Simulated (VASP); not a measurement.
A run of VASP 6.6.1 is set up as follows.

Contents of INCAR:

```
SYSTEM = YbSn3
PREC = Accurate
ENCUT = 520
EDIFF = 1E-6
ISMEAR = 0
SIGMA = 0.05
LREAL = .FALSE.
LASPH = .TRUE.
NELM = 150
ALGO = Normal
ISIF = 2
LWAVE = .FALSE.
LCHARG = .FALSE.
LNONCOLLINEAR = .TRUE.
MAGMOM = 0 0 0 0 0 0 0 0 0 0 0 0
LORBIT = 11
LSORBIT = .TRUE.
GGA_COMPAT = .FALSE.
LORBMOM = .TRUE.
LMAXMIX = 6
GGA = PE
NBANDS = 80
```

File KPOINTS:

```
regular mesh
0
G
  4 4 4
  0 0 0
```

The input POSCAR:

```
YbSn3
1.0
    4.7597829032      0.0000000000      0.0000000000
    0.0000000000      4.7597829032      0.0000000000
    0.0000000000      0.0000000000      4.7597829032
Yb Sn
1 3
Direct
    0.0000000000      0.0000000000      0.0000000000
    0.0000000000      0.5000000000      0.5000000000
    0.5000000000      0.5000000000      0.0000000000
    0.5000000000      0.0000000000      0.5000000000
```

Potentials or basis: VASP PAW PBE potentials, release 64 (Yb, Sn_d).

The run is started by

```bash
$ cat potpaw_PBE.64/Yb/POTCAR potpaw_PBE.64/Sn_d/POTCAR > POTCAR
$ mpirun -np 1 vasp_ncl > vasp.out
```

Task: Predict the net moment.

Result: 0.00 μB per cell.

Task: Predict the pressure.

Result: -1.5 GPa.

Moments on the atoms (μB; x, y, z):
```
Yb  0.00 0.00 0.00
Sn  0.00 0.00 0.00
Sn  0.00 0.00 0.00
Sn  0.00 0.00 0.00
```

The state reached can hang on the start; a lower one may exist.

The PBE single point with spin-orbit coupling behind this (4 atoms in its input) took 15 min on one MPI rank of Intel Xeon Platinum 8488C (Sapphire Rapids). The host was shared with other jobs, which can slow a run.
